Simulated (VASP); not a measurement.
# Ga16CuN16 (a cell with a defect) in VASP: further runs

Ga16CuN16 (a cell with a defect) is run at these levels: PBE, LDA; tasks: single point.

Everything below comes from runs of VASP 6.6.1. Logs are shortened: lines on timing, memory, paths and dates and some standing lists are left out, and cuts for length are marked.

## (1) The cell of the first run

The cell holds a defect, 33 atoms: a = 6.437 Å, b = 6.437 Å, c = 10.487 Å, α = 90.00°, β = 90.00°, γ = 120.00°.

## (2) Single point, PBE

Input file INCAR:

```
PREC = Accurate
ENCUT = 520
EDIFF = 1E-6
ISMEAR = -1
SIGMA = 0.01
LREAL = Auto
LASPH = T
NELM = 120
ALGO = Normal
ISIF = 2
LWAVE = F
LCHARG = F
GGA = PE
NELECT = 300.0
NBANDS = 172
GGA_COMPAT = F
```

Input file KPOINTS:

```
Automatic mesh
0
Gamma
  1 1 1
```

Input file POSCAR:

```
Ga16CuN16
1.0
    6.4372426918      0.0000000000      0.0000000000
   -3.2186213459      5.5748157015      0.0000000000
    0.0000000000      0.0000000000     10.4870679887
Ga N Cu
16 16 1
Direct
    0.3408187738      0.1695224697      0.2498104110
    0.1710596356      0.3374765476      0.5017738343
    0.3354286107      0.1646084557      0.7471957203
    0.1563804401      0.3219865630      0.9904257980
    0.3328350141      0.6681818314      0.2579474917
    0.1691792354      0.8357104939      0.5014662820
    0.3396851607      0.6668000418      0.7447125163
    0.1579459187      0.8320985422      0.9918694752
    0.8321048459      0.1884026472      0.2654589356
    0.6606372282      0.3335296446      0.5014662150
    0.8333238770      0.1658051694      0.7339849933
    0.6707371920      0.3341070793      0.9885991564
    0.8302568128      0.6502850775      0.2600405303
    0.6661524082      0.8348060090      0.4814212913
    0.8354437649      0.6611765150      0.7353891233
    0.6757248599      0.8361661647      0.9764583744
    0.3322044858      0.1666209561      0.4363065077
    0.1745015090      0.3435947443      0.1955684301
    0.3407125063      0.1678165371      0.9313343271
    0.1723997289      0.3324936046      0.6861120368
    0.3228517040      0.6633834061      0.4465226729
    0.1709394194      0.8300369665      0.1898820895
    0.3315499933      0.6629167225      0.9334813524
    0.1733249423      0.8353766413      0.6857921121
    0.8401425018      0.1833949632      0.4492018896
    0.6675114522      0.3347936568      0.1832334044
    0.8318203710      0.1790904682      0.9150071955
    0.6596508834      0.3275418601      0.6815206217
    0.8402202247      0.6607624984      0.4451805952
    0.6677570670      0.8375591744      0.2608595939
    0.8353413599      0.6507710770      0.9162916006
    0.6693346941      0.8307869943      0.6779448219
   -0.0580816519     -0.0178196666      0.1308105043
```

Potentials or basis: VASP PAW PBE potentials, release 64 (Ga_d, N, Cu).

The run is started by

```bash
$ cat potpaw_PBE.64/Ga_d/POTCAR potpaw_PBE.64/N/POTCAR potpaw_PBE.64/Cu/POTCAR > POTCAR
$ mpirun -np 1 vasp_gam > vasp.out
```

OUTCAR:

```text
PREC = Accurate
   ENCUT = 520
   EDIFF = 1E-6
   ISMEAR = -1
   LREAL = Auto
   LASPH = T
   NELM = 120
   ISIF = 2
   GGA = PE
   NELECT = 300.0

 ion  position               nearest neighbor table
   1  0.341  0.170  0.250-  26 1.95  17 1.96  18 1.98  22 1.99  33 2.55
   2  0.171  0.337  0.502-  21 1.91  25 1.93  20 1.93  17 1.97
   3  0.335  0.165  0.747-  19 1.93  28 1.93  24 1.95  20 1.95
   4  0.156  0.322  0.990-  27 1.98  19 1.99  23 1.99  18 2.16  33 2.42
   5  0.333  0.668  0.258-  30 1.87  18 1.92  22 1.94  21 1.98
   6  0.169  0.836  0.501-  21 1.91  29 1.93  24 1.93  17 1.97
   7  0.340  0.667  0.745-  20 1.96  32 1.97  24 1.97  23 1.98
   8  0.158  0.832  0.992-  31 1.97  19 1.98  23 2.01  22 2.08  33 2.52
   9  0.832  0.188  0.265-  25 1.93  26 1.94  30 1.96  18 2.05  33 2.28
  10  0.661  0.334  0.501-  28 1.89  25 1.92  29 1.92  17 1.95
  11  0.833  0.166  0.734-  27 1.90  28 1.95  20 1.96  32 1.96
  12  0.671  0.334  0.989-  31 1.92  27 1.92  19 1.94  26 2.04
  13  0.830  0.650  0.260-  26 1.93  29 1.94  30 1.95  22 2.04  33 2.32
  14  0.666  0.835  0.481-  21 1.95  25 1.97  29 1.98  32 2.06  30 2.31
  15  0.835  0.661  0.735-  31 1.90  28 1.94  24 1.95  32 1.97
  16  0.676  0.836  0.976-  23 1.97  27 2.02  31 2.03  33 2.20
  17  0.332  0.167  0.436-  10 1.95   1 1.96   6 1.97   2 1.97
  18  0.175  0.344  0.196-   5 1.92   1 1.98   9 2.05  33 2.15   4 2.16
  19  0.341  0.168  0.931-   3 1.93  12 1.94   8 1.98   4 1.99
  20  0.172  0.332  0.686-   2 1.93   3 1.95  11 1.96   7 1.96
  21  0.323  0.663  0.447-   6 1.91   2 1.91  14 1.95   5 1.98
  22  0.171  0.830  0.190-   5 1.94   1 1.99  13 2.04   8 2.08  33 2.23
  23  0.332  0.663  0.933-  16 1.97   7 1.98   4 1.99   8 2.01
  24  0.173  0.835  0.686-   6 1.93   3 1.95  15 1.95   7 1.97
  25  0.840  0.183  0.449-  10 1.92   2 1.93   9 1.93  14 1.97
  26  0.668  0.335  0.183-  13 1.93   9 1.94   1 1.95  12 2.04
  27  0.832  0.179  0.915-  11 1.90  12 1.92   4 1.98  16 2.02
  28  0.660  0.328  0.682-  10 1.89   3 1.93  15 1.94  11 1.95
  29  0.840  0.661  0.445-  10 1.92   6 1.93  13 1.94  14 1.98
  30  0.668  0.838  0.261-   5 1.87  13 1.95   9 1.96  33 2.05  14 2.31
  31  0.835  0.651  0.916-  15 1.90  12 1.92   8 1.97  16 2.03
  32  0.669  0.831  0.678-  11 1.96  15 1.97   7 1.97  14 2.06
  33  0.942  0.982  0.131-  30 2.05  18 2.15  16 2.20  22 2.23   9 2.28  13 2.32   4 2.42   8 2.52
                             1 2.55

  LATTYP: Found a hexagonal cell.
 ALAT       =     6.4372426918
 C/A-ratio  =     1.6291242215

  Lattice vectors:

 A1 = (   6.4372426918,   0.0000000000,   0.0000000000)
 A2 = (  -3.2186213459,   5.5748157015,   0.0000000000)
 A3 = (   0.0000000000,   0.0000000000,  10.4870679887)

Analysis of symmetry for initial positions (statically):
=====================================================================
 Subroutine PRICEL returns:
 Original cell was already a primitive cell.

 Routine SETGRP: Setting up the symmetry group for a
 hexagonal supercell.

 Subroutine GETGRP returns: Found  1 space group operations
 (whereof  1 operations were pure point group operations)
 out of a pool of 24 trial point group operations.

The static configuration has the point symmetry C_1 .

Analysis of symmetry for dynamics (positions and initial velocities):
=====================================================================
 Subroutine PRICEL returns:
 Original cell was already a primitive cell.

 Routine SETGRP: Setting up the symmetry group for a
 hexagonal supercell.

 Subroutine GETGRP returns: Found  1 space group operations
 (whereof  1 operations were pure point group operations)
 out of a pool of 24 trial point group operations.

The dynamic configuration has the point symmetry C_1 .

 Subroutine INISYM returns: Found  1 space group operations
 (whereof  1 operations are pure point group operations),
 and found     1 'primitive' translations

----------------------------------------------------------------------------------------

                                     Primitive cell

  volume of cell :     376.3436

  direct lattice vectors                    reciprocal lattice vectors
     6.437242692  0.000000000  0.000000000     0.155346015  0.089689064  0.000000000
    -3.218621346  5.574815702  0.000000000     0.000000000  0.179378127  0.000000000
     0.000000000  0.000000000 10.487067989     0.000000000  0.000000000  0.095355537

  length of vectors
     6.437242692  6.437242692 10.487067989     0.179378127  0.179378127  0.095355537

  position of ions in fractional coordinates (direct lattice)
     0.340818774  0.169522470  0.249810411
     0.171059636  0.337476548  0.501773834
     0.335428611  0.164608456  0.747195720
     0.156380440  0.321986563  0.990425798
     0.332835014  0.668181831  0.257947492
     0.169179235  0.835710494  0.501466282
[... 25 lines left out ...]
     0.669334694  0.830786994  0.677944822
     0.941918348  0.982180333  0.130810504

  ion indices of the primitive-cell ions
   primitive index   ion index
                 1           1
                 2           2
                 3           3
                 4           4
                 5           5
                 6           6
[... 25 lines left out ...]
                32          32
                33          33

----------------------------------------------------------------------------------------

 KPOINTS: Automatic mesh

Automatic generation of k-mesh.
 Grid dimensions read from file:
 generate k-points for:    1    1    1

 Generating k-lattice:

  Cartesian coordinates                     Fractional coordinates (reciprocal lattice)
     0.155346015  0.089689064  0.000000000     1.000000000 -0.000000000  0.000000000
     0.000000000  0.179378127  0.000000000     0.000000000  1.000000000  0.000000000
     0.000000000  0.000000000  0.095355537     0.000000000  0.000000000  1.000000000

  Length of vectors
     0.179378127  0.179378127  0.095355537

  Shift w.r.t. Gamma in fractional coordinates (k-lattice)
     0.000000000  0.000000000  0.000000000

 Subroutine IBZKPT returns following result:
 ===========================================

 Found      1 irreducible k-points:

 Following reciprocal coordinates:
            Coordinates               Weight
  0.000000  0.000000  0.000000      1.000000
   k-points           NKPTS =      1   k-points in BZ     NKDIM =      1   number of bands    NBANDS=    172
   number of dos      NEDOS =    301   number of ions     NIONS =     33
   total plane-waves  NPLWV = 184320
   dimension x,y,z NGX =    48 NGY =   48 NGZ =   80
   dimension x,y,z NGXF=    96 NGYF=   96 NGZF=  160
   ions per type =              16  16   1
   NGX,Y,Z   is equivalent  to a cutoff of  12.40, 12.40, 12.68 a.u.
   NGXF,Y,Z  is equivalent  to a cutoff of  24.79, 24.79, 25.36 a.u.
 SYSTEM =  unknown system
   PREC   = accura    normal or accurate (medium, high low for compatibility)
   ISTART =      0    job   : 0-new  1-cont  2-samecut
   ICHARG =      2    charge: 1-file 2-atom 10-const
   ISPIN  =      1    spin polarized calculation?
   LNONCOLLINEAR =      F non collinear calculations
   LSORBIT =      F    spin-orbit coupling
   LASPH  =      T    aspherical Exc in radial PAW
   ENCUT  =  520.0 eV  38.22 Ry    6.18 a.u.  11.97 11.97 19.50*2*pi/ulx,y,z
   NELM   =    120;   NELMIN=  2; NELMDL= -5     # of ELM steps
   EDIFF  = 0.1E-05   stopping-criterion for ELM
   LREAL  =      T    real-space projection
   EDIFFG = 0.1E-04   stopping-criterion for IOM
   NSW    =      0    number of steps for IOM
   IBRION =     -1    ionic relax: 0-MD 1-quasi-New 2-CG
   NFREE  =      0    steps in history (QN), initial steepest desc. (CG)
   ISIF   =      2    stress and relaxation
   ISYM   =      2    0-nonsym 1-usesym 2-fastsym
   POTIM  = 0.5000    time-step for ionic-motion
   TEBEG  =    0.0;   TEEND  =   0.0 temperature during run
   PSTRESS=    0.0 pullay stress
   NELECT =     300.0000    total number of electrons
   NUPDOWN=      -1.0000    fix difference up-down
   EMIN   =  10.00;   EMAX   =-10.00  energy-range for DOS
   EFERMI =   0.00;   METHOD = LEGACY
   ISMEAR =    -1;   SIGMA  =   0.01  broadening in eV -4-tet -1-fermi 0-gaus
   EFERMI_NEDOS =   21; number of points for ismear=-14 and -15
   IALGO  =     38    algorithm
   IMIX   =      4    mixing-type and parameters
     AMIX     =   0.40;   BMIX     =  1.00
     AMIX_MAG =   1.60;   BMIX_MAG =  1.00
  volume/ion in A,a.u.               =      11.40        76.96
  Fermi-wavevector in a.u.,A,eV,Ry     =   1.517937  2.868485 31.349630  2.304133
  Thomas-Fermi vector in A             =   2.627125
   LORBIT       =      0    0 simple, 1 ext, 2 COOP (PROOUT), +10 PAW based schemes
   GGA     = PE    functional components
   LHFCALC =     F    Hartree Fock is set to
   AEXX    =    0.0000 exact exchange contribution
   IVDW    =     0    specifies the selected vdW correction
   LEPSILON=     F    determine dielectric tensor
   LRPA    =     F    only Hartree local field effects (RPA)
 non-spin polarized calculation
  energy-cutoff  :      520.00
  volume of cell :      376.34
 maximum number of plane-waves:      5057
 NGX is ok and might be reduce to    48
   NGX = 23   NGY = 23   NGZ = 39

 number of electron     300.0000014 magnetization

 Free energy of the ion-electron system (eV)
  ---------------------------------------------------
  ext. energy  EPLUGINS =         0.00000000
  ---------------------------------------------------
  free energy    TOTEN  =      -173.25022530 eV

  energy without entropy =     -173.25022530  energy(sigma->0) =     -173.25022530

 E-fermi :   6.9562     XC(G=0): -11.7112

 val. band max:        6.6697663485   @ k =   0.0000   0.0000   0.0000
 cond. band min:       7.9686178787   @ k =   0.0000   0.0000   0.0000
 fundamental gap:      1.2988515302
 Fermi energy:         6.9562398808

 k-point     1 :       0.0000    0.0000    0.0000
  band No.  band energies     occupation
      1     -10.4238      2.00000
      2      -9.9170      2.00000
      3      -9.8194      2.00000
      4      -9.6885      2.00000
      5      -9.5798      2.00000
      6      -9.5603      2.00000
[... 154 lines left out ...]
    161      10.1643      0.00000
    162      10.2511      0.00000
 [bands above 162 left out]

------------------------ aborting loop because EDIFF is reached ----------------------------------------

  FORCE on cell =-STRESS in cart. coord.  units (eV):
  Direction    XX          YY          ZZ          XY          YZ          ZX
  --------------------------------------------------------------------------------------
  -------------------------------------------------------------------------------------
  Total       42.7660798     43.7968591     32.4772850     -0.7670772      0.6194138      0.1357246
  in kB      182.0646132    186.4528677    138.2629496     -3.2656163      2.6369809      0.5778095
  external PRESSURE =     168.9268102 kB  Pullay stress =       0.0000000 kB

 VOLUME and BASIS-vectors are now :
 -----------------------------------------------------------------------------
  energy-cutoff  :      520.00
  volume of cell :      376.34
      direct lattice vectors                 reciprocal lattice vectors
     6.437242692  0.000000000  0.000000000     0.155346015  0.089689064  0.000000000
    -3.218621346  5.574815702  0.000000000     0.000000000  0.179378127  0.000000000
     0.000000000  0.000000000 10.487067989     0.000000000  0.000000000  0.095355537

 POSITION                                       TOTAL-FORCE (eV/Angst)
 -----------------------------------------------------------------------------------
      1.64830      0.94506      2.61978         0.193377      0.161963      0.597911
      0.01494      1.88137      5.26214        -0.110836      0.003027      0.194914
      1.62942      0.91766      7.83589        -0.069909      0.035263     -0.056584
     -0.02969      1.79502     10.38666         0.468008      0.953670     -0.029334
     -0.00808      3.72499      2.70511        -0.184820     -0.057789      0.175293
     -1.60079      4.65893      5.25891         0.024283     -0.155974      0.220525
[... 25 lines left out ...]
      1.63468      4.63148      7.10965         0.033610      0.028748     -0.234034
      2.90209      5.47547      1.37182         0.367854      0.135977      0.128358
 -----------------------------------------------------------------------------------
    total drift:                                0.008448     -0.001437     -0.006556

  FREE ENERGIE OF THE ION-ELECTRON SYSTEM (eV)
  ---------------------------------------------------
  free  energy   TOTEN  =      -173.2502253007 eV

  energy  without entropy=     -173.2502253007  energy(sigma->0) =     -173.25022530
```

Wall time 3.8 min (1 thread of Intel Xeon Platinum 8488C (Sapphire Rapids), shared host); peak memory 0.42 GiB.

Results:

| Quantity | Value |
| --- | --- |
| Free energy | -173.2502 eV |
| Largest force | 1.574 eV/Å |

Forces on the atoms (eV/Å):
```
Ga   0.193  0.162  0.598
Ga  -0.111  0.003  0.195
Ga  -0.070  0.035 -0.057
Ga   0.468  0.954 -0.029
Ga  -0.185 -0.058  0.175
Ga   0.024 -0.156  0.221
Ga  -0.198 -0.076 -0.190
Ga   0.908 -0.138  0.050
Ga  -0.264  0.253  0.646
Ga   0.236  0.063  0.158
Ga   0.043  0.046 -0.207
Ga  -0.172 -0.132  0.462
Ga   0.122 -0.277  0.706
Ga   0.166  0.004  0.326
Ga  -0.053  0.111 -0.191
Ga  -0.956 -0.716 -1.025
N   -0.024 -0.005 -0.534
N   -0.213 -0.650 -1.060
N   -0.486 -0.206  0.444
N    0.005  0.013  0.063
N    0.175  0.051 -0.632
N   -0.507  0.174 -0.971
N    0.323  0.196  0.237
N   -0.002 -0.060  0.075
N    0.015 -0.019 -0.248
N    0.079  0.042 -0.782
N    0.345 -0.569  0.545
N    0.015  0.039  0.086
N   -0.034 -0.005 -0.258
N    0.139  0.140  0.744
N   -0.385  0.617  0.557
N    0.034  0.029 -0.234
Cu   0.368  0.136  0.128
```

Caveat: the k points lie up to 1.13 Å⁻¹ apart, too coarse for converged energies, forces and pressures; the cell carries a net charge on a neutralising background, which shifts energy and pressure; the cell is charged against a uniform background, so pressure and absolute levels hang on convention.

## (3) Single point, PBE

Input file INCAR:

```
SYSTEM = Ga16CuN16
ALGO = Normal
EDIFF = 1E-6
ENCUT = 520
GGA = PE
GGA_COMPAT = .FALSE.
ISIF = 2
ISMEAR = 0
LASPH = .TRUE.
LCHARG = .TRUE.
LELF = .TRUE.
LREAL = Auto
LVHAR = .TRUE.
LWAVE = .FALSE.
NBANDS = 172
NELECT = 300.0
NELM = 120
PREC = Accurate
SIGMA = 0.01
```

Input file KPOINTS:

```
Automatic mesh
0
Gamma
  1 1 1
  0.25 0.25 0.25
```

Changes to POSCAR since step 2:

```diff
@@ -2,5 +2,5 @@
 1.0
-    6.4372426918      0.0000000000      0.0000000000
-   -3.2186213459      5.5748157015      0.0000000000
-    0.0000000000      0.0000000000     10.4870679887
+    6.4372426901      0.0000000029      0.0000000000
+   -3.2186213475      5.5748156985      0.0000000000
+    0.0000000000      0.0000000000     10.4870679900
 Ga N Cu
```

Potentials or basis: VASP PAW PBE potentials, release 64 (Ga_d, N, Cu).

The run is started by

```bash
$ cat potpaw_PBE.64/Ga_d/POTCAR potpaw_PBE.64/N/POTCAR potpaw_PBE.64/Cu/POTCAR > POTCAR
$ mpirun -np 1 vasp_std > vasp.out
```

It took 20 min on 1 thread of Intel Xeon Platinum 8488C (Sapphire Rapids), shared host; peak memory 0.58 GiB.

Results (log left out):

```yaml
Free_energy: -187.4680 eV
Largest_force: 0.190 eV/Å
```

Forces in eV/Å, atoms in the order of the input:
```
Ga   0.003  0.031  0.014
Ga   0.031 -0.015 -0.005
Ga  -0.059  0.051 -0.006
Ga   0.072  0.049 -0.029
Ga   0.023  0.048 -0.068
Ga   0.044 -0.038  0.015
Ga  -0.042  0.004 -0.018
Ga   0.058 -0.018 -0.024
Ga  -0.128  0.018  0.019
Ga   0.053 -0.002  0.022
Ga  -0.050  0.040  0.023
Ga   0.040 -0.036 -0.005
Ga  -0.062 -0.012  0.044
Ga   0.104 -0.031 -0.010
Ga  -0.093  0.043  0.002
Ga   0.062 -0.065  0.030
N    0.007  0.015  0.034
N   -0.057 -0.042 -0.152
N   -0.016  0.037  0.054
N    0.041  0.003 -0.006
N   -0.037 -0.052 -0.070
N    0.108  0.021  0.155
N   -0.039  0.032  0.037
N   -0.016 -0.034  0.015
N    0.033  0.014 -0.042
N   -0.011  0.000  0.141
N   -0.023 -0.018 -0.139
N    0.002  0.044 -0.002
N    0.041 -0.020  0.095
N   -0.079 -0.016  0.023
N   -0.089  0.037 -0.033
N   -0.030 -0.005 -0.017
Cu   0.110 -0.081 -0.097
```

Levels at points of the mesh, in eV from the Fermi level:
| k point | band 147 | band 148 | band 149 | band 150 | band 151 | band 152 | band 153 | band 154 |
| --- | --- | --- | --- | --- | --- | --- | --- | --- |
| (0.25, 0.25, 0.25) | -2.99 | -2.87 | -2.48 | -0.15 | 1.01 | 1.59 | 1.87 | 2.17 |

Caveat: the k points lie up to 0.56 Å⁻¹ apart; the cell carries a net charge on a neutralising background, which shifts energy and pressure; the cell is charged against a uniform background, so pressure and absolute levels hang on convention.

[end of part 1 of 2]
